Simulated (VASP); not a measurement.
# MgO in VASP: further runs

Runs on MgO. Level: LDA. Tasks: single point.

Everything below comes from runs of VASP 6.6.1. Logs are shortened: lines on timing, memory, paths and dates and some standing lists are left out, and cuts for length are marked.

## 1. The cell of the first run

The cell holds a slab with vacuum, 2 atoms: a = 3.291 Å, b = 3.291 Å, c = 28.000 Å, α = 90.00°, β = 90.00°, γ = 120.00°.

## 2. Single point, LDA

INCAR reads:

```
PREC     = Accurate       # precision mode
ENCUT    = 520            # plane-wave cutoff, eV
EDIFF    = 1E-6           # SCF threshold, eV
ISMEAR   = 0              # smearing method
SIGMA    = 0.02           # smearing width, eV
LREAL    = False          # projectors in reciprocal space
LASPH    = True           # aspherical terms in the spheres
NELM     = 120            # most SCF steps
ALGO     = Normal         # electronic algorithm
ISIF     = 2              # what is computed and relaxed
LWAVE    = False          # write WAVECAR
LCHARG   = False          # write CHGCAR
LDIPOL   = True         
IDIPOL   = 3            
DIPOL    = 0.5 0.5 0.500
GGA      = CA             # functional
NBANDS   = 11             # bands
GGA_COMPAT= False        
NELMDL   = -8
```

KPOINTS reads:

```
regular mesh
0
Gamma
  9 9 1
```

POSCAR reads:

```
MgO
1.0
    3.2910000000      0.0000000000      0.0000000000
   -1.6455000000      2.8500896038      0.0000000000
    0.0000000000      0.0000000000     28.0000000000
Mg O
1 1
Direct
    0.3333333333      0.6666666667      0.5101964286
    0.6666666667      0.3333333333      0.4898035714
```

Potentials or basis: VASP PAW LDA potentials, release 64 (Mg, O).

Started as:

```bash
cat potpaw_LDA.64/Mg/POTCAR potpaw_LDA.64/O/POTCAR > POTCAR
mpirun -np 1 vasp_std > vasp.out
```

OUTCAR:

```text
PREC = Accurate
   ENCUT = 520
   EDIFF = 1E-6
   ISMEAR = 0
   LREAL = False
   LASPH = True
   NELM = 120
   ISIF = 2
   GGA = CA
   NELMDL = -8

 ion  position               nearest neighbor table
   1  0.333  0.667  0.510-   2 1.98   2 1.98   2 1.98
   2  0.667  0.333  0.490-   1 1.98   1 1.98   1 1.98

  LATTYP: Found a hexagonal cell.
 ALAT       =     3.2910000000
 C/A-ratio  =     8.5080522637

  Lattice vectors:

 A1 = (   3.2910000000,   0.0000000000,   0.0000000000)
 A2 = (  -1.6455000000,   2.8500896038,   0.0000000000)
 A3 = (   0.0000000000,   0.0000000000,  28.0000000000)

Analysis of symmetry for initial positions (statically):
=====================================================================
 Subroutine PRICEL returns:
 Original cell was already a primitive cell.

 Routine SETGRP: Setting up the symmetry group for a
 hexagonal supercell.

 Subroutine GETGRP returns: Found  6 space group operations
 (whereof  6 operations were pure point group operations)
 out of a pool of 24 trial point group operations.

The static configuration has the point symmetry C_3v.

Analysis of symmetry for dynamics (positions and initial velocities):
=====================================================================
 Subroutine PRICEL returns:
 Original cell was already a primitive cell.

 Routine SETGRP: Setting up the symmetry group for a
 hexagonal supercell.

 Subroutine GETGRP returns: Found  6 space group operations
 (whereof  6 operations were pure point group operations)
 out of a pool of 24 trial point group operations.

The dynamic configuration has the point symmetry C_3v.

 Subroutine INISYM returns: Found  6 space group operations
 (whereof  6 operations are pure point group operations),
 and found     1 'primitive' translations

----------------------------------------------------------------------------------------

                                     Primitive cell

  volume of cell :     262.6301

  direct lattice vectors                    reciprocal lattice vectors
     3.291000000  0.000000000  0.000000000     0.303859009  0.175433081  0.000000000
    -1.645500000  2.850089604  0.000000000     0.000000000  0.350866162  0.000000000
     0.000000000  0.000000000 28.000000000     0.000000000  0.000000000  0.035714286

  length of vectors
     3.291000000  3.291000000 28.000000000     0.350866162  0.350866162  0.035714286

  position of ions in fractional coordinates (direct lattice)
     0.333333333  0.666666667  0.510196429
     0.666666667  0.333333333  0.489803571

  ion indices of the primitive-cell ions
   primitive index   ion index
                 1           1
                 2           2

----------------------------------------------------------------------------------------

 KPOINTS: regular mesh

Automatic generation of k-mesh.
 Grid dimensions read from file:
 generate k-points for:    9    9    1

 Generating k-lattice:

  Cartesian coordinates                     Fractional coordinates (reciprocal lattice)
     0.033762112  0.019492565  0.000000000     0.111111111  0.000000000  0.000000000
     0.000000000  0.038985129  0.000000000     0.000000000  0.111111111  0.000000000
     0.000000000  0.000000000  0.035714286     0.000000000  0.000000000  1.000000000

  Length of vectors
     0.038985129  0.038985129  0.035714286

  Shift w.r.t. Gamma in fractional coordinates (k-lattice)
     0.000000000  0.000000000  0.000000000

 Subroutine IBZKPT returns following result:
 ===========================================

 Found     12 irreducible k-points:

 Following reciprocal coordinates:
            Coordinates               Weight
  0.000000  0.000000  0.000000      1.000000
  0.111111 -0.000000  0.000000      6.000000
  0.222222 -0.000000  0.000000      6.000000
  0.333333  0.000000  0.000000      6.000000
  0.444444 -0.000000  0.000000      6.000000
  0.111111  0.111111  0.000000      6.000000
  0.222222  0.111111  0.000000     12.000000
  0.333333  0.111111  0.000000     12.000000
  0.444444  0.111111  0.000000      6.000000
  0.222222  0.222222  0.000000      6.000000
  0.333333  0.222222  0.000000     12.000000
  0.333333  0.333333  0.000000      2.000000
   k-points           NKPTS =     12   k-points in BZ     NKDIM =     12   number of bands    NBANDS=     11
   number of dos      NEDOS =    301   number of ions     NIONS =      2
   total plane-waves  NPLWV = 120960
   dimension x,y,z NGX =    24 NGY =   24 NGZ =  210
   dimension x,y,z NGXF=    48 NGYF=   48 NGZF=  420
   ions per type =               1   1
   NGX,Y,Z   is equivalent  to a cutoff of  12.12, 12.12, 12.47 a.u.
   NGXF,Y,Z  is equivalent  to a cutoff of  24.25, 24.25, 24.94 a.u.
 SYSTEM =  unknown system
   PREC   = accura    normal or accurate (medium, high low for compatibility)
   ISTART =      0    job   : 0-new  1-cont  2-samecut
   ICHARG =      2    charge: 1-file 2-atom 10-const
   ISPIN  =      1    spin polarized calculation?
   LNONCOLLINEAR =      F non collinear calculations
   LSORBIT =      F    spin-orbit coupling
   LASPH  =      T    aspherical Exc in radial PAW
   ENCUT  =  520.0 eV  38.22 Ry    6.18 a.u.   6.12  6.12 52.06*2*pi/ulx,y,z
   NELM   =    120;   NELMIN=  2; NELMDL= -8     # of ELM steps
   EDIFF  = 0.1E-05   stopping-criterion for ELM
   LREAL  =      F    real-space projection
   EDIFFG = 0.1E-04   stopping-criterion for IOM
   NSW    =      0    number of steps for IOM
   IBRION =     -1    ionic relax: 0-MD 1-quasi-New 2-CG
   NFREE  =      0    steps in history (QN), initial steepest desc. (CG)
   ISIF   =      2    stress and relaxation
   ISYM   =      2    0-nonsym 1-usesym 2-fastsym
   POTIM  = 0.5000    time-step for ionic-motion
   TEBEG  =    0.0;   TEEND  =   0.0 temperature during run
   PSTRESS=    0.0 pullay stress
   NELECT =       8.0000    total number of electrons
   NUPDOWN=      -1.0000    fix difference up-down
   EMIN   =  10.00;   EMAX   =-10.00  energy-range for DOS
   EFERMI =   0.00;   METHOD = LEGACY
   ISMEAR =     0;   SIGMA  =   0.02  broadening in eV -4-tet -1-fermi 0-gaus
   EFERMI_NEDOS =   21; number of points for ismear=-14 and -15
   IALGO  =     38    algorithm
   IMIX   =      4    mixing-type and parameters
     AMIX     =   0.40;   BMIX     =  1.00
     AMIX_MAG =   1.60;   BMIX_MAG =  1.00
  volume/ion in A,a.u.               =     131.32       886.16
  Fermi-wavevector in a.u.,A,eV,Ry     =   0.511278  0.966174  3.556627  0.261405
  Thomas-Fermi vector in A             =   1.524692
   LORBIT       =      0    0 simple, 1 ext, 2 COOP (PROOUT), +10 PAW based schemes
   GGA     = CA    functional components
   LHFCALC =     F    Hartree Fock is set to
   AEXX    =    0.0000 exact exchange contribution
   IVDW    =     0    specifies the selected vdW correction
   LEPSILON=     F    determine dielectric tensor
   LRPA    =     F    only Hartree local field effects (RPA)
 non-spin polarized calculation
 Gauss-broadening in eV      SIGMA  =   0.02
  energy-cutoff  :      520.00
  volume of cell :      262.63
 maximum number of plane-waves:      7124
   NGX = 13   NGY = 13   NGZ =105

 number of electron       8.0000006 magnetization

 dipolmoment           0.000000      0.000000     -0.237901 electrons x Angstroem

 Free energy of the ion-electron system (eV)
  ---------------------------------------------------
  ext. energy  EPLUGINS =         0.00000000
  ---------------------------------------------------
  free energy    TOTEN  =       -11.15998464 eV

  energy without entropy =      -11.15998464  energy(sigma->0) =      -11.15998464

 E-fermi :  -5.3544     XC(G=0):  -1.4978

 val. band max:       -5.5008749799   @ k =   0.0000   0.0000   0.0000
 cond. band min:      -3.8112560769   @ k =   0.0000   0.0000   0.0000
 fundamental gap:      1.6896189030
 Fermi energy:        -5.3543512381

 k-point     1 :       0.0000    0.0000    0.0000
  band No.  band energies     occupation
      1     -20.4263      2.00000
      2      -6.9877      2.00000
      3      -5.5009      2.00000
      4      -5.5009      2.00000
      5      -3.8113      0.00000
      6      -1.6327      0.00000
      7      -1.1310      0.00000
      8      -0.1385      0.00000
      9       0.9701      0.00000
     10       1.9904      0.00000
     11       2.8090      0.00000

 k-point     2 :       0.1111   -0.0000    0.0000
  band No.  band energies     occupation
      1     -20.3809      2.00000
      2      -6.8940      2.00000
      3      -5.8143      2.00000
      4      -5.5397      2.00000
      5      -3.5858      0.00000
      6      -1.3952      0.00000
      7      -0.8877      0.00000
      8       0.1179      0.00000
      9       1.2437      0.00000
     10       2.2119      0.00000
     11       3.0269      0.00000

 k-point     3 :       0.2222   -0.0000    0.0000
  band No.  band energies     occupation
      1     -20.2636      2.00000
      2      -6.8246      2.00000
      3      -6.2423      2.00000
      4      -5.6357      2.00000
      5      -3.0388      0.00000
      6      -0.7058      0.00000
      7      -0.1907      0.00000
      8       0.8373      0.00000
      9       2.0024      0.00000
     10       2.8211      0.00000
     11       3.6583      0.00000

 k-point     4 :       0.3333    0.0000    0.0000
  band No.  band energies     occupation
      1     -20.1257      2.00000
      2      -7.2637      2.00000
      3      -6.0283      2.00000
      4      -5.7410      2.00000
      5      -2.2152      0.00000
      6       0.4177      0.00000
      7       0.9294      0.00000
      8       1.9504      0.00000
      9       2.5129      0.00000
     10       3.2242      0.00000
     11       4.0024      0.00000

 k-point     5 :       0.4444   -0.0000    0.0000
  band No.  band energies     occupation
      1     -20.0330      2.00000
      2      -7.5954      2.00000
      3      -5.8076      2.00000
      4      -5.7752      2.00000
      5      -1.0941      0.00000
      6       0.6779      0.00000
      7       1.9851      0.00000
      8       2.4869      0.00000
      9       3.4701      0.00000
     10       3.9280      0.00000
     11       4.3776      0.00000

 k-point     6 :       0.1111    0.1111    0.0000
  band No.  band energies     occupation
      1     -20.2995      2.00000
      2      -6.7894      2.00000
      3      -6.1656      2.00000
      4      -5.6370      2.00000
      5      -3.2093      0.00000
      6      -0.9331      0.00000
      7      -0.4191      0.00000
      8       0.6042      0.00000
      9       1.7615      0.00000
     10       2.6353      0.00000
     11       3.4553      0.00000

 k-point     7 :       0.2222    0.1111    0.0000
  band No.  band energies     occupation
      1     -20.1716      2.00000
      2      -7.0342      2.00000
      3      -6.1301      2.00000
      4      -5.8054      2.00000
      5      -2.5336      0.00000
      6      -0.0282      0.00000
      7       0.4870      0.00000
      8       1.5224      0.00000
      9       2.6961      0.00000
     10       3.3035      0.00000
     11       3.9434      0.00000

 k-point     8 :       0.3333    0.1111    0.0000
  band No.  band energies     occupation
      1     -20.0556      2.00000
      2      -7.4079      2.00000
      3      -5.9633      2.00000
      4      -5.8332      2.00000
      5      -1.5505      0.00000
      6       1.2933      0.00000
      7       1.6762      0.00000
      8       1.8880      0.00000
      9       2.8630      0.00000
     10       4.0252      0.00000
     11       4.5882      0.00000

 k-point     9 :       0.4444    0.1111    0.0000
  band No.  band energies     occupation
      1     -20.0089      2.00000
      2      -7.5539      2.00000
      3      -6.0183      2.00000
      4      -5.7056      2.00000
      5      -0.5208      0.00000
      6       0.3071      0.00000
      7       3.0198      0.00000
      8       3.1262      0.00000
      9       3.5240      0.00000
     10       3.6382      0.00000
     11       4.3641      0.00000

 k-point    10 :       0.2222    0.2222    0.0000
  band No.  band energies     occupation
      1     -20.0649      2.00000
      2      -7.2385      2.00000
      3      -6.1419      2.00000
      4      -5.8645      2.00000
      5      -1.6984      0.00000
      6       1.0890      0.00000
      7       1.5969      0.00000
      8       2.5708      0.00000
      9       2.8238      0.00000
     10       3.7595      0.00000
     11       3.9479      0.00000

 k-point    11 :       0.3333    0.2222    0.0000
  band No.  band energies     occupation
      1     -19.9942      2.00000
      2      -7.3072      2.00000
      3      -6.4295      2.00000
      4      -5.6716      2.00000
      5      -0.5470      0.00000
      6       1.2042      0.00000
      7       2.6035      0.00000
      8       3.0345      0.00000
      9       3.4126      0.00000
     10       4.2502      0.00000
     11       4.7012      0.00000

 k-point    12 :       0.3333    0.3333    0.0000
  band No.  band energies     occupation
      1     -19.9699      2.00000
      2      -7.0006      2.00000
      3      -6.8905      2.00000
      4      -5.6078      2.00000
      5       0.4583      0.00000
      6       0.7718      0.00000
      7       2.1304      0.00000
      8       4.3172      0.00000
      9       4.4596      0.00000
     10       4.5801      0.00000
     11       4.8710      0.00000

------------------------ aborting loop because EDIFF is reached ----------------------------------------

 vacuum level on the upper side and lower side of the slab       (xc-potential included)        -2.259         2.244

  FORCE on cell =-STRESS in cart. coord.  units (eV):
  Direction    XX          YY          ZZ          XY          YZ          ZX
  --------------------------------------------------------------------------------------
  -------------------------------------------------------------------------------------
  Total       -2.0040757     -2.0040757     -1.7262500      0.0000000      0.0000000      0.0000000
  in kB      -12.2258841    -12.2258841    -10.5310059      0.0000000      0.0000000      0.0000000
  external PRESSURE =     -11.6609247 kB  Pullay stress =       0.0000000 kB

 VOLUME and BASIS-vectors are now :
 -----------------------------------------------------------------------------
  energy-cutoff  :      520.00
  volume of cell :      262.63
      direct lattice vectors                 reciprocal lattice vectors
     3.291000000  0.000000000  0.000000000     0.303859009  0.175433081  0.000000000
    -1.645500000  2.850089604  0.000000000     0.000000000  0.350866162  0.000000000
     0.000000000  0.000000000 28.000000000     0.000000000  0.000000000  0.035714286

 POSITION                                       TOTAL-FORCE (eV/Angst)
 -----------------------------------------------------------------------------------
     -0.00000      1.90006     14.28550         0.000000     -0.000000     -3.020847
      1.64550      0.95003     13.71450        -0.000000      0.000000      3.020847
 -----------------------------------------------------------------------------------
    total drift:                               -0.000000      0.000000     -0.000034

  FREE ENERGIE OF THE ION-ELECTRON SYSTEM (eV)
  ---------------------------------------------------
  free  energy   TOTEN  =       -11.1599846388 eV

  energy  without entropy=      -11.1599846388  energy(sigma->0) =      -11.15998464

 vacuum level on the upper side and lower side of the slab        -1.666         2.927
```

Wall time 52 s (1 thread of AMD EPYC 7R43 (Zen 3), shared host); peak memory 0.23 GiB.

Results:

```yaml
Free_energy: -11.1600 eV
Largest_force: 3.021 eV/Å
Band_gap_on_the_k_mesh: 1.69 eV, direct
```

Forces in eV/Å, atoms in the order of the input:
```
Mg   0.000  0.000 -3.021
O    0.000  0.000  3.021
```

(Continued in part 2 of 2.)
